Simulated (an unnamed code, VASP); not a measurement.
**One calculation of ZnSe, two programs**

```xyz
2
Lattice="0.0000 2.8711 2.8711 2.8711 0.0000 2.8711 2.8711 2.8711 0.0000" Properties=species:S:1:pos:R:3 pbc="T T T"
Se    4.3066    4.3066    4.3066
Zn    0.0000    0.0000    0.0000
```

Alike in both runs: task single point; functional PBE0; k mesh 4 × 4 × 4; occupations fermi-dirac, width 0.05 eV; no spin polarisation.

|  | VASP | unnamed code |
| --- | --- | --- |
| version | VASP 6.6.1 | unnamed code |
| potentials or method | VASP PAW PBE potentials, release 64 (Se, Zn) | unnamed-code PAW |
| plane-wave cutoff (eV) | 520 | 420 |
| valence electrons in the cell | 18 | 28 |

```csv
,VASP,unnamed code,unnamed code less VASP
gap on the k mesh at the Fermi level (eV),2.95,2.92,-0.037
least direct gap on the mesh (eV),2.95,2.92,-0.037
pressure (GPa),-1.3,-1.2,+0.11
```

The functional is the same, so the differences come from potentials, cutoffs and numerics. VASP's potentials hold 18 valence electrons a cell and the unnamed code's 28, so a difference there can come from the potentials and not from the codes.

The k mesh is coarse, so the values compare programs but aren't converged.

How long it took:

|  | VASP | unnamed code |
| --- | --- | --- |
| wall time | not given | 50 s |
| run on | 1 core | 2 threads |
| processor | Intel Xeon Platinum 8488C (Sapphire Rapids) | Intel Xeon at 2.5 GHz (Skylake/Cascade Lake) |
| launch command | `mpirun -np 1 vasp_std > vasp.out` | `dft run input.yaml --threads 2 --pin off --max-ram 5632MiB --backend cpu --events-out ev --progress --plain --runs-dir out` |

Each time is that of a single run on a shared host, so it is rough. A time includes anything else that the run computed. The unnamed code was a development build. These times show the scale of the cost.
